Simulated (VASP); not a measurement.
# TaS2 in VASP: notebook, part 2 of 2

VASP 6.6.1.

**4. Single point, PBE+D3(BJ)**

This run uses another cell than the first one.

The input, INCAR:

```
SYSTEM = TaS2
  PREC = Accurate
  ENCUT = 400
  EDIFF = 1E-6
  ISMEAR = 0
  SIGMA = 0.1
  LREAL = .FALSE.
  LASPH = .TRUE.
  NELM = 120
  ALGO = Normal
  ISIF = 2
  LWAVE = .FALSE.
  LCHARG = .FALSE.
  LDIPOL = .TRUE.
  IDIPOL = 3
  DIPOL = 0.5 0.5 0.500
  GGA = PE
  IVDW = 12
  NBANDS = 18
  GGA_COMPAT = .FALSE.
  NELMDL = -8
```

The input, KPOINTS:

```
regular mesh
0
G
  15 15 1
  0 0 0
```

The input, POSCAR:

```
TaS2
1.0
    3.3440000000      0.0000000000      0.0000000000
   -1.6720000000      2.8959889503      0.0000000000
    0.0000000000      0.0000000000     32.0000000000
Ta S
1 2
Direct
    0.0000000000      0.0000000000      0.5000000000
    0.3333333333      0.6666666667      0.5507031250
    0.6666666667      0.3333333333      0.4492968750
```

Potentials or basis: VASP PAW PBE potentials, release 64 (Ta_pv, S).

Command:

```sh
$ cat potpaw_PBE.64/Ta_pv/POTCAR potpaw_PBE.64/S/POTCAR > POTCAR
$ mpirun -np 1 vasp_std > vasp.out
```

OUTCAR:

```text
SYSTEM = TaS2
   PREC = Accurate
   ENCUT = 400
   EDIFF = 1E-6
   ISMEAR = 0
   LREAL = .FALSE.
   LASPH = .TRUE.
   NELM = 120
   ISIF = 2
   GGA = PE
   IVDW = 12
   NELMDL = -8
 IVDW          = 12

 ion  position               nearest neighbor table
   1  0.000  0.000  0.500-   2 2.52   3 2.52   3 2.52   2 2.52   3 2.52   2 2.52
   2  0.333  0.667  0.551-   1 2.52   1 2.52   1 2.52
   3  0.667  0.333  0.449-   1 2.52   1 2.52   1 2.52

  LATTYP: Found a hexagonal cell.
 ALAT       =     3.3440000000
 C/A-ratio  =     9.5693779904

  Lattice vectors:

 A1 = (   3.3440000000,   0.0000000000,   0.0000000000)
 A2 = (  -1.6720000000,   2.8959889503,   0.0000000000)
 A3 = (   0.0000000000,   0.0000000000,  32.0000000000)

Analysis of symmetry for initial positions (statically):
=====================================================================
 Subroutine PRICEL returns:
 Original cell was already a primitive cell.

 Routine SETGRP: Setting up the symmetry group for a
 hexagonal supercell.

 Subroutine GETGRP returns: Found 12 space group operations
 (whereof 12 operations were pure point group operations)
 out of a pool of 24 trial point group operations.

The static configuration has the point symmetry D_3d.

Analysis of symmetry for dynamics (positions and initial velocities):
=====================================================================
 Subroutine PRICEL returns:
 Original cell was already a primitive cell.

 Routine SETGRP: Setting up the symmetry group for a
 hexagonal supercell.

 Subroutine GETGRP returns: Found 12 space group operations
 (whereof 12 operations were pure point group operations)
 out of a pool of 24 trial point group operations.

The dynamic configuration has the point symmetry D_3d.

 Subroutine INISYM returns: Found 12 space group operations
 (whereof 12 operations are pure point group operations),
 and found     1 'primitive' translations

----------------------------------------------------------------------------------------

                                     Primitive cell

  volume of cell :     309.8940

  direct lattice vectors                    reciprocal lattice vectors
     3.344000000  0.000000000  0.000000000     0.299043062  0.172652592  0.000000000
    -1.672000000  2.895988950  0.000000000     0.000000000  0.345305185  0.000000000
     0.000000000  0.000000000 32.000000000     0.000000000  0.000000000  0.031250000

  length of vectors
     3.344000000  3.344000000 32.000000000     0.345305185  0.345305185  0.031250000

  position of ions in fractional coordinates (direct lattice)
     0.000000000  0.000000000  0.500000000
     0.333333333  0.666666667  0.550703125
     0.666666667  0.333333333  0.449296875

  ion indices of the primitive-cell ions
   primitive index   ion index
                 1           1
                 2           2
                 3           3

----------------------------------------------------------------------------------------

 KPOINTS: regular mesh

Automatic generation of k-mesh.
 Grid dimensions read from file:
 generate k-points for:   15   15    1

 Generating k-lattice:
[... 23 lines left out ...]
  0.266667  0.000000  0.000000      6.000000
  0.333333  0.000000  0.000000      6.000000
[... 16 lines left out ...]
  0.333333  0.200000  0.000000     12.000000
  0.400000  0.200000  0.000000      6.000000
 [... further k-points ...]
   k-points           NKPTS =     27   k-points in BZ     NKDIM =     27   number of bands    NBANDS=     18
   number of dos      NEDOS =    301   number of ions     NIONS =      3
   total plane-waves  NPLWV = 120960
   dimension x,y,z NGX =    24 NGY =   24 NGZ =  210
   dimension x,y,z NGXF=    48 NGYF=   48 NGZF=  420
   ions per type =               1   2
   NGX,Y,Z   is equivalent  to a cutoff of  11.93, 11.93, 10.91 a.u.
   NGXF,Y,Z  is equivalent  to a cutoff of  23.86, 23.86, 21.82 a.u.
 SYSTEM =  TaS2
   PREC   = accura    normal or accurate (medium, high low for compatibility)
   ISTART =      0    job   : 0-new  1-cont  2-samecut
   ICHARG =      2    charge: 1-file 2-atom 10-const
   ISPIN  =      1    spin polarized calculation?
   LNONCOLLINEAR =      F non collinear calculations
   LSORBIT =      F    spin-orbit coupling
   LASPH  =      T    aspherical Exc in radial PAW
   ENCUT  =  400.0 eV  29.40 Ry    5.42 a.u.   5.45  5.45 52.18*2*pi/ulx,y,z
   NELM   =    120;   NELMIN=  2; NELMDL= -8     # of ELM steps
   EDIFF  = 0.1E-05   stopping-criterion for ELM
   LREAL  =      F    real-space projection
   EDIFFG = 0.1E-04   stopping-criterion for IOM
   NSW    =      0    number of steps for IOM
   IBRION =     -1    ionic relax: 0-MD 1-quasi-New 2-CG
   NFREE  =      0    steps in history (QN), initial steepest desc. (CG)
   ISIF   =      2    stress and relaxation
   ISYM   =      2    0-nonsym 1-usesym 2-fastsym
   POTIM  = 0.5000    time-step for ionic-motion
   TEBEG  =    0.0;   TEEND  =   0.0 temperature during run
   PSTRESS=    0.0 pullay stress
   NELECT =      23.0000    total number of electrons
   NUPDOWN=      -1.0000    fix difference up-down
   EMIN   =  10.00;   EMAX   =-10.00  energy-range for DOS
   EFERMI =   0.00;   METHOD = LEGACY
   ISMEAR =     0;   SIGMA  =   0.10  broadening in eV -4-tet -1-fermi 0-gaus
   EFERMI_NEDOS =   21; number of points for ismear=-14 and -15
   IALGO  =     38    algorithm
   IMIX   =      4    mixing-type and parameters
     AMIX     =   0.40;   BMIX     =  1.00
     AMIX_MAG =   1.60;   BMIX_MAG =  1.00
  volume/ion in A,a.u.               =     103.30       697.09
  Fermi-wavevector in a.u.,A,eV,Ry     =   0.687986  1.300105  6.439978  0.473325
  Thomas-Fermi vector in A             =   1.768658
   LORBIT       =      0    0 simple, 1 ext, 2 COOP (PROOUT), +10 PAW based schemes
   GGA     = PE    functional components
   LHFCALC =     F    Hartree Fock is set to
   AEXX    =    0.0000 exact exchange contribution
   IVDW    =    12    specifies the selected vdW correction
   LEPSILON=     F    determine dielectric tensor
   LRPA    =     F    only Hartree local field effects (RPA)
 non-spin polarized calculation
 Gauss-broadening in eV      SIGMA  =   0.10
  energy-cutoff  :      400.00
  volume of cell :      309.89
 maximum number of plane-waves:      5757
 NGX is ok and might be reduce to    24
   NGX = 11   NGY = 11   NGZ =105

 dipolmoment           0.000000      0.000000      0.000000 electrons x Angstroem

 number of electron      22.9999997 magnetization

 dipolmoment           0.000000      0.000000     -0.000000 electrons x Angstroem

 Free energy of the ion-electron system (eV)
  ---------------------------------------------------
  ext. energy  EPLUGINS =         0.00000000
  ---------------------------------------------------
  free energy    TOTEN  =       -23.06328837 eV

  energy without entropy =      -23.05632772  energy(sigma->0) =      -23.05980805

 E-fermi :  -3.1716     XC(G=0):  -2.3393

 val. band max:       -3.2573776520   @ k =   0.3333   0.1333   0.0000
 cond. band min:      -3.1338010523   @ k =   0.2667   0.1333   0.0000
 fundamental gap:      0.1235765997
 Fermi energy:        -3.1716135660

 k-point     1 :       0.0000    0.0000    0.0000
  band No.  band energies     occupation
      1     -38.4733      2.00000
      2     -38.4527      2.00000
      3     -38.4527      2.00000
      4     -17.5498      2.00000
      5     -16.3161      2.00000
      6      -9.2752      2.00000
[... 481 lines left out ...]
      5     -15.5476      2.00000
      6      -9.0457      2.00000
[... 10 lines left out ...]
     17       3.0399      0.00000
     18       3.4803      0.00000

 [... further k-points ...]

------------------------ aborting loop because EDIFF is reached ----------------------------------------

 vacuum level on the upper side and lower side of the slab       (xc-potential included)        -0.007        -0.007

 Edisp (eV)   -0.84071

 E8    (eV) :    -0.3841

  FORCE on cell =-STRESS in cart. coord.  units (eV):
  Direction    XX          YY          ZZ          XY          YZ          ZX
  --------------------------------------------------------------------------------------
  -------------------------------------------------------------------------------------
  Total      -1.59342    -1.59342    -3.89128     0.00000     0.00000     0.00000
  in kB      -8.23812    -8.23812   -20.11821     0.00000     0.00000     0.00000
  external pressure =      -12.20 kB  Pullay stress =        0.00 kB

 VOLUME and BASIS-vectors are now :
 -----------------------------------------------------------------------------
  energy-cutoff  :      400.00
  volume of cell :      309.89
      direct lattice vectors                 reciprocal lattice vectors
     3.344000000  0.000000000  0.000000000     0.299043062  0.172652592  0.000000000
    -1.672000000  2.895988950  0.000000000     0.000000000  0.345305185  0.000000000
     0.000000000  0.000000000 32.000000000     0.000000000  0.000000000  0.031250000

 POSITION                                       TOTAL-FORCE (eV/Angst)
 -----------------------------------------------------------------------------------
      0.00000      0.00000     16.00000        -0.000000      0.000000     -0.000000
     -0.00000      1.93066     17.62250         0.000000     -0.000000     -1.192087
      1.67200      0.96533     14.37750        -0.000000      0.000000      1.192087
 -----------------------------------------------------------------------------------
    total drift:                                0.000000      0.000000     -0.000000

  FREE ENERGIE OF THE ION-ELECTRON SYSTEM (eV)
  ---------------------------------------------------
  free  energy   TOTEN  =       -23.9040000514 eV

  energy  without entropy=      -23.8970394029  energy(sigma->0) =      -23.90051973

 vacuum level on the upper side and lower side of the slab         1.967         1.967
```

OSZICAR:

```text
N       E                     dE             d eps       ncg     rms          rms(c)
DAV:   1     0.119855463237E+03    0.11986E+03   -0.88690E+03  1236   0.731E+02
DAV:   2    -0.102588696769E+02   -0.13011E+03   -0.12683E+03  1364   0.168E+02
DAV:   3    -0.245865305706E+02   -0.14328E+02   -0.14087E+02  1374   0.562E+01
[... 17 lines left out ...]
DAV:  21    -0.230632633326E+02   -0.28298E-04   -0.19249E-06  1112   0.611E-03    0.805E-03
DAV:  22    -0.230632771453E+02   -0.13813E-04   -0.50380E-07  1038   0.324E-03    0.221E-03
DAV:  23    -0.230632838819E+02   -0.67366E-05   -0.17565E-07  1034   0.160E-03    0.190E-03
DAV:  24    -0.230632874618E+02   -0.35799E-05   -0.10482E-07   980   0.113E-03    0.131E-03
DAV:  25    -0.230632883733E+02   -0.91155E-06   -0.16143E-08   960   0.530E-04
   1 F= -.23904000E+02 E0= -.23900520E+02  d E =-.696065E-02
```

stdout:

```text
POSCAR found type information on POSCAR TaS
 POSCAR found :  2 types and       3 ions
 scaLAPACK will be used
 LDA part: xc-table for (Slater+PW92), standard interpolation
 POSCAR, INCAR and KPOINTS ok, starting setup
 FFT: planning ... GRIDC
 FFT: planning ... GRID_SOFT
 FFT: planning ... GRID
 WAVECAR not read
 entering main loop
```

It took 4.6 min on 1 thread of Intel Xeon 8481C, shared host; peak memory 0.4 GiB.

What came out:

| Quantity | Value |
| --- | --- |
| Free energy | -23.9040 eV |
| Largest force | 1.192 eV/Å |
| Band gap on the k mesh | zero (an odd number of electrons rules out a gap without spin polarisation) |
| Dispersion energy per atom | -0.280 eV |

Forces on the atoms (eV/Å):
```
Ta   0.000  0.000  0.000
S    0.000  0.000 -1.192
S    0.000  0.000  1.192
```

Levels at points of the mesh, in eV from the Fermi level:
| k point | band 7 | band 8 | band 9 | band 10 | band 11 | band 12 | band 13 | band 14 | band 15 | band 16 |
| --- | --- | --- | --- | --- | --- | --- | --- | --- | --- | --- |
| (0.00, 0.00, 0.00) | -3.22 | -3.22 | -2.64 | -0.44 | -0.44 | 0.16 | 0.36 | 0.36 | 3.77 | 3.77 |

Caveat: spin-orbit coupling is left out, which moves the levels of the heavy elements; an odd number of electrons without spin polarisation forces a metal; a magnetic or distorted state may lie lower.

**5. Single point, PBE+D3(BJ)**

This run uses another cell than the first one.

The input, INCAR:

```
SYSTEM = TaS2
ALGO = Normal
DIPOL = 0.5 0.5 0.500
EDIFF = 1E-6
ENCUT = 400
GGA = PE
GGA_COMPAT = .FALSE.
IDIPOL = 3
ISIF = 2
ISMEAR = 0
IVDW = 12
LASPH = .TRUE.
LCHARG = .FALSE.
LDIPOL = .TRUE.
LREAL = .FALSE.
LWAVE = .FALSE.
NBANDS = 18
NELM = 120
NELMDL = -8
PREC = Accurate
SIGMA = 0.1
```

The input, KPOINTS:

```
k-points
0
G
  15 15 1
  0 0 0
```

The input, POSCAR:

```
TaS2
1.0
    3.3440000000      0.0000000000      0.0000000000
   -1.6720000000      2.8959889503      0.0000000000
    0.0000000000      0.0000000000     32.0000000000
Ta S
1 2
Direct
    0.0000000000      0.0000000000      0.5000000000
    0.3333333333      0.6666666667      0.5456875000
    0.6666666667      0.3333333333      0.4543125000
```

Potentials or basis: VASP PAW PBE potentials, release 64 (Ta_pv, S).

Command:

```sh
$ cat potpaw_PBE.64/Ta_pv/POTCAR potpaw_PBE.64/S/POTCAR > POTCAR
$ mpirun -np 1 vasp_std > vasp.out
```

OUTCAR:

```text
SYSTEM = TaS2
   EDIFF = 1E-6
   ENCUT = 400
   GGA = PE
   ISIF = 2
   ISMEAR = 0
   IVDW = 12
   LASPH = .TRUE.
   LREAL = .FALSE.
   NELM = 120
   NELMDL = -8
   PREC = Accurate
 IVDW          = 12

 ion  position               nearest neighbor table
   1  0.000  0.000  0.500-   2 2.42   3 2.42   3 2.42   2 2.42   3 2.42   2 2.42
   2  0.333  0.667  0.546-   1 2.42   1 2.42   1 2.42
   3  0.667  0.333  0.454-   1 2.42   1 2.42   1 2.42

  LATTYP: Found a hexagonal cell.
 ALAT       =     3.3440000000
 C/A-ratio  =     9.5693779904

[... 707 lines left out ...]

  FORCE on cell =-STRESS in cart. coord.  units (eV):
  Direction    XX          YY          ZZ          XY          YZ          ZX
  --------------------------------------------------------------------------------------
  -------------------------------------------------------------------------------------
  Total       2.04008     2.04008     3.98661     0.00000     0.00000     0.00000
  in kB      10.54736    10.54736    20.61111     0.00000     0.00000     0.00000
  external pressure =       13.90 kB  Pullay stress =        0.00 kB

 VOLUME and BASIS-vectors are now :
 -----------------------------------------------------------------------------
  energy-cutoff  :      400.00
  volume of cell :      309.89
      direct lattice vectors                 reciprocal lattice vectors
     3.344000000  0.000000000  0.000000000     0.299043062  0.172652592  0.000000000
    -1.672000000  2.895988950  0.000000000     0.000000000  0.345305185  0.000000000
     0.000000000  0.000000000 32.000000000     0.000000000  0.000000000  0.031250000

 POSITION                                       TOTAL-FORCE (eV/Angst)
 -----------------------------------------------------------------------------------
      0.00000      0.00000     16.00000         0.000000      0.000000      0.000000
     -0.00000      1.93066     17.46200        -0.000000      0.000000      1.372559
      1.67200      0.96533     14.53800         0.000000      0.000000     -1.372559
 -----------------------------------------------------------------------------------
    total drift:                               -0.000000      0.000000     -0.000000

  FREE ENERGIE OF THE ION-ELECTRON SYSTEM (eV)
  ---------------------------------------------------
  free  energy   TOTEN  =       -23.8931613236 eV

  energy  without entropy=      -23.8843974747  energy(sigma->0) =      -23.88877940

 vacuum level on the upper side and lower side of the slab         1.958         1.958
```

stdout:

```text
POSCAR found type information on POSCAR TaS
 POSCAR found :  2 types and       3 ions
 scaLAPACK will be used
 LDA part: xc-table for (Slater+PW92), standard interpolation
 POSCAR, INCAR and KPOINTS ok, starting setup
 FFT: planning ... GRIDC
 FFT: planning ... GRID_SOFT
 FFT: planning ... GRID
 WAVECAR not read
 entering main loop
```

Wall time 2.4 min (1 thread of Intel Xeon 8481C, shared host); peak memory 0.4 GiB.

Results:

```yaml
Free_energy: -23.8932 eV
Largest_force: 1.373 eV/Å
Band_gap_on_the_k_mesh: zero (an odd number of electrons rules out a gap without spin polarisation)
Dispersion_energy_per_atom: -0.290 eV
```

Forces in eV/Å, atoms in the order of the input:
```
Ta   0.000  0.000  0.000
S    0.000  0.000  1.373
S    0.000  0.000 -1.373
```

Caveat: spin-orbit coupling is left out, which moves the levels of the heavy elements; an odd number of electrons without spin polarisation forces a metal; a magnetic or distorted state may lie lower.

**6. Single point, PBE+D3(BJ)**

This run uses another cell than the first one.

The input, INCAR:

```
PREC = Accurate ; ENCUT = 400
EDIFF = 1E-6 ; ISMEAR = 0
SIGMA = 0.1 ; LREAL = F
LASPH = T ; NELM = 120
ALGO = Normal ; ISIF = 2
LWAVE = F ; LCHARG = F
LDIPOL = T ; IDIPOL = 3
DIPOL = 0.5 0.5 0.500 ; GGA = PE
IVDW = 12 ; NBANDS = 18
GGA_COMPAT = F ; NELMDL = -8
```

The input, KPOINTS:

```
regular mesh
0
Gamma
  15 15 1
```

The input, POSCAR:

```
TaS2
1.0
    3.4780000000      0.0000000000      0.0000000000
   -1.7390000000      3.0120363544      0.0000000000
    0.0000000000      0.0000000000     32.0000000000
Ta S
1 2
Direct
    0.0000000000      0.0000000000      0.5000000000
    0.3333333333      0.6666666667      0.5469375000
    0.6666666667      0.3333333333      0.4530625000
```

Potentials or basis: VASP PAW PBE potentials, release 64 (Ta_pv, S).

Command:

```sh
$ cat potpaw_PBE.64/Ta_pv/POTCAR potpaw_PBE.64/S/POTCAR > POTCAR
$ mpirun -np 1 vasp_std > vasp.out
```

Run time: 4.1 min. Hardware: 1 thread of Intel Xeon (Emerald Rapids), shared host; peak memory 0.37 GiB.

The run converged. Its results:

```yaml
Free_energy: -23.8856 eV
Largest_force: 0.244 eV/Å
Band_gap_on_the_k_mesh: zero (an odd number of electrons rules out a gap without spin polarisation)
Dispersion_energy_per_atom: -0.264 eV
```

Forces on the atoms (eV/Å):
```
Ta   0.000  0.000  0.000
S    0.000  0.000 -0.244
S    0.000  0.000  0.244
```

Levels at points of the mesh, in eV from the Fermi level:
| k point | band 10 | band 11 | band 12 | band 13 | band 14 | band 15 |
| --- | --- | --- | --- | --- | --- | --- |
| (0.00, 0.00, 0.00) | -1.01 | -1.01 | -0.01 | -0.01 | 0.58 | 3.83 |

Caveat: spin-orbit coupling is left out, which moves the levels of the heavy elements; an odd number of electrons without spin polarisation forces a metal; a magnetic or distorted state may lie lower.

**7. Summary**

| cell | gap on the mesh (eV) | largest force (eV/Å) |
| --- | --- | --- |
| a = 3.210, b = 3.210, c = 32.000 Å, angles 90.0, 90.0, 120.0°, 3 atoms, atomic positions A | none | 1.02 |
| a = 3.210, b = 3.210, c = 32.000 Å, angles 90.0, 90.0, 120.0°, 3 atoms, atomic positions B | none | 1.83 |
| a = 3.344, b = 3.344, c = 32.000 Å, angles 90.0, 90.0, 120.0°, 3 atoms, atomic positions C | none | 1.19 |
| a = 3.344, b = 3.344, c = 32.000 Å, angles 90.0, 90.0, 120.0°, 3 atoms, atomic positions D | none | 1.37 |
| a = 3.478, b = 3.478, c = 32.000 Å, angles 90.0, 90.0, 120.0°, 3 atoms, atomic positions B | none | 0.24 |

Alike in all rows: task single point; level PBE+D3(BJ); potentials or basis VASP PAW PBE potentials, release 64 (Ta_pv, S); no spin polarisation; k mesh 15 × 15 × 1; cutoff (eV) 400; smearing gaussian 0.1 eV.

Caveats: spin-orbit coupling is left out, which moves the levels of the heavy elements; an odd number of electrons without spin polarisation forces a metal; a magnetic or distorted state may lie lower.

Total energies depend on the potentials used, so only differences within one code and one set of settings carry meaning.

The gap in the log of VASP goes by the Fermi energy; the results here count the filled bands.